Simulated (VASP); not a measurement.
Set up this calculation in VASP 6.6.1, as the native input.

```
Task                   : single point
Functional             : PBE
Potentials or basis    : VASP PAW PBE potentials, release 64 (In_d)
Cutoff                 : 520 eV
k mesh                 : 6 × 6 × 1
Occupations            : gaussian, width 0.1 eV
Spin                   : no spin polarisation
Dipole correction      : no
Further INCAR settings : ALGO = Fast; EDIFF = 1e-07; NBANDS = 48
```

The structure of In lies in POSCAR:

```
In
1.0
    3.3897101412      0.0000000000      0.0000000000
   -1.6815564372      2.9502158446      0.0000000000
   -0.0729536686     -0.0723764630     16.4470065358
In
6
Direct
    0.7386327363      0.2522571870      0.3333681030
    0.4263124250      0.5866057529      0.8345448845
    0.3969922853      0.5740948719      0.1652478640
    0.7592277659      0.2614244597      0.6666528315
    0.0915839615      0.9016905542      0.9999166055
    0.4205841594      0.5905938409      0.5002697115
```

The input as run:

INCAR

```
SYSTEM = In
PREC = Accurate ; ENCUT = 520
EDIFF = 1E-7 ; ISMEAR = 0
SIGMA = 0.1 ; LREAL = .False.
LASPH = .True. ; NELM = 80
ALGO = Fast ; ISIF = 2
LWAVE = .False. ; LCHARG = .False.
GGA = PE ; NBANDS = 48
```

KPOINTS

```
Automatic mesh
0
Gamma
  6 6 1
  0 0 0
```

Potentials or basis: VASP PAW PBE potentials, release 64 (In_d).

Run with:

```console
$ cat potpaw_PBE.64/In_d/POTCAR > POTCAR
$ mpirun -np 1 vasp_std > vasp.out
```

It gave:

```json
{
 "Pressure": "0.2 GPa",
 "Largest force": "0.180 eV/Å",
 "Band gap on the k mesh": "zero (bands 39 and 40 overlap by 3.34 eV)"
}
```

Caveat: the k points lie up to 0.38 Å⁻¹ apart, too coarse for converged energies and pressures of a metal; spin-orbit coupling is left out, which moves the levels of the heavy elements.

Run time: 120 s on 1 thread of Intel(R) Xeon(R) 6975P-C (Granite Rapids), with other jobs on the host, peak memory 0.34 GiB.
